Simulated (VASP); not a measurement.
Write the native input for VASP 6.6.1 that does the following.

| Quantity | Value |
| --- | --- |
| Task | single point |
| Functional | HSE06 |
| Potentials or basis | VASP PAW PBE potentials, release 64 (Mg, S) |
| Cutoff | 520 eV |
| k mesh | 6 × 6 × 4 |
| Occupations | gaussian, width 0.01 eV |
| Spin | no spin polarisation |
| Dipole correction | no |
| Grid for exact exchange (PRECFOCK) | Normal |
| Further INCAR settings | ALGO = Normal; EDIFF = 1e-06; NBANDS = 16 |
| Share of exact exchange | 0.25 |
| Screening parameter | 0.2079 1/Å |

Crystal: MgS.

```
CELL_PARAMETERS angstrom
3.86748 0.00000 0.00000
-1.93374 3.34934 0.00000
0.00000 0.00000 6.68715
ATOMIC_POSITIONS crystal
Mg 0.33333 0.66667 0.00503
Mg 0.66667 0.33333 0.50503
S 0.33333 0.66667 0.36997
S 0.66667 0.33333 0.86997
```

This cell differs from its parent crystal: epitaxial xy strain -4.0%.

These files were run (other wordings do the same):

POSCAR

```
MgS
1.0
    3.8674806031      0.0000000000      0.0000000000
   -1.9337403015      3.3493364509      0.0000000000
    0.0000000000      0.0000000000      6.6871529858
Mg S
2 2
Direct
    0.3333333333      0.6666666667      0.0050269454
    0.6666666667      0.3333333333      0.5050269454
    0.3333333333      0.6666666667      0.3699730546
    0.6666666667      0.3333333333      0.8699730546
```

INCAR.step1

```
  PREC = Accurate
  ENCUT = 520
  EDIFF = 1E-5
  ISMEAR = 0
  SIGMA = 0.01
  LREAL = False
  LASPH = True
  NELM = 80
  ALGO = Normal
  ISIF = 2
  LWAVE = True
  LCHARG = False
  GGA = PE
  NBANDS = 16
```

INCAR.step2

```
  PREC = Accurate
  ENCUT = 520
  EDIFF = 1E-6
  ISMEAR = 0
  SIGMA = 0.01
  LREAL = False
  LASPH = True
  NELM = 80
  ALGO = Normal
  ISIF = 2
  LWAVE = False
  LCHARG = False
  GGA = PE
  LHFCALC = True
  HFSCREEN = 0.2079
  PRECFOCK = Normal
  ISTART = 1
  NBANDS = 16
```

KPOINTS

```
regular mesh
0
Gamma
  6 6 4
```

Potentials or basis: VASP PAW PBE potentials, release 64 (Mg, S).

Command:

```bash
$ cat potpaw_PBE.64/Mg/POTCAR potpaw_PBE.64/S/POTCAR > POTCAR
$ cp INCAR.step1 INCAR
$ mpirun -np 1 vasp_std > vasp.out
$ cp INCAR.step2 INCAR
$ mpirun -np 1 vasp_std > vasp.out
```

Results of the run:

| Quantity | Value |
| --- | --- |
| Pressure | 2.8 GPa |
| Largest force | 0.006 eV/Å |
| Band gap on the k mesh | 4.59 eV |

Caveat: the cell differs from its parent crystal (epitaxial xy strain -4.0%); the structure was generated, so it needn't be the stable form of MgS; the PAW data sets were made with another functional, which shifts forces and pressure a little.

It took 57 min on 1 thread of Oxide Virtual Turin-like Processor, on a shared host, peak memory 0.31 GiB.
